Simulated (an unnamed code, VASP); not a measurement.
**TiO2: VASP beside the unnamed code**

File INCAR:

```
ALGO = Normal
EDIFF = 1E-6
ENCUT = 600
GGA = PE
GGA_COMPAT = False
ISIF = 2
ISMEAR = 0
LASPH = True
LCHARG = True
LDAU = True
LDAUJ = 0 0
LDAUL = 2 -1
LDAUPRINT = 1
LDAUTYPE = 2
LDAUU = 4 0
LELF = True
LMAXMIX = 4
LREAL = False
LVHAR = True
LWAVE = False
NBANDS = 33
NELM = 200
PREC = Accurate
SIGMA = 0.05
```

File KPOINTS:

```
k-points
0
Gamma
  8 8 8
```

File POSCAR:

```
TiO2
1.0
   -1.8452000000      1.8452000000      4.7584500000
    1.8452000000     -1.8452000000      4.7584500000
    1.8452000000      1.8452000000     -4.7584500000
Ti O
2 4
Direct
    0.0000000000      0.0000000000      0.0000000000
    0.7500000000      0.2500000000      0.5000000000
    0.2052682436      0.2052682436      0.0000000000
    0.9552682436      0.4552682436      0.5000000000
    0.5447317564      0.0447317564      0.5000000000
    0.7947317564      0.7947317564      0.0000000000
```

Input for the unnamed code:

```yaml
crystal:
  lattice:
    - [-1.8452, 1.8452, 4.75845]
    - [1.8452, -1.8452, 4.75845]
    - [1.8452, 1.8452, -4.75845]
  atoms:
    - { symbol: Ti, position: [0.0, 0.0, 0.0] }
    - { symbol: Ti, position: [0.75, 0.25, 0.5] }
    - { symbol: O, position: [0.2052682436, 0.2052682436, 0.0] }
    - { symbol: O, position: [0.9552682436, 0.4552682436, 0.5] }
    - { symbol: O, position: [0.5447317564, 0.0447317564, 0.5] }
    - { symbol: O, position: [0.7947317564, 0.7947317564, 0.0] }
basis:
  ecutwfc: 520.0
kpoints:
  mp_grid: { grid: [8, 8, 8] }
hamiltonian:
  xc: pbe
  hubbard: { sites: [{ species: Ti, l: d, u_eff: 4.0 }] }
scf:
  occupations: { method: gaussian, width: 0.05 }
output:
  forces: true
  stress: true
  eigenvalues: true
```

Alike in both runs: task single point; functional PBE; k mesh 8 × 8 × 8; occupations gaussian, width 0.05 eV; no spin polarisation; Hubbard terms Ti d U = 4.0 eV.

|  | VASP | unnamed code |
| --- | --- | --- |
| version | VASP 6.6.1 | unnamed code |
| potentials or method | VASP PAW PBE potentials, release 64 (Ti_sv, O) | scalar-relativistic, plane waves, PAW |
| plane-wave cutoff (eV) | 600 | 520 |
| valence electrons in the cell | 48 | 48 |

VASP gave:

* gap on the k mesh at the Fermi level (eV): 2.97
* least direct gap on the mesh (eV): 3.24
* rms of the force components (eV/Å): 0.295

Task: What did the unnamed code give for the same quantities?

Result: gap on the k mesh at the Fermi level (eV): 2.93; least direct gap on the mesh (eV): 3.20; rms of the force components (eV/Å): 0.218.

The programs project onto different local orbitals, so the same U acts differently, and such runs can settle in different states. Atom by atom the forces differ by 0.077 eV/Å (rms over components).

Cost of the runs:

|  | VASP | unnamed code |
| --- | --- | --- |
| wall time | not given | 21 s |
| run on | 1 core | 2 threads |
| processor | virtual AMD Turin | Intel Xeon at 2.5 GHz (Skylake/Cascade Lake) |
| launch command | `mpirun -np 1 vasp_std > vasp.out` | `dft run input.yaml --threads 2 --pin off --max-ram 4096MiB --backend cpu --events-out ev --progress --plain --runs-dir out` |

Each run was timed once on a host shared with other jobs, which can slow it. A run may also have computed things that aren't shown. The unnamed code was a development build. These times show the scale of the cost.
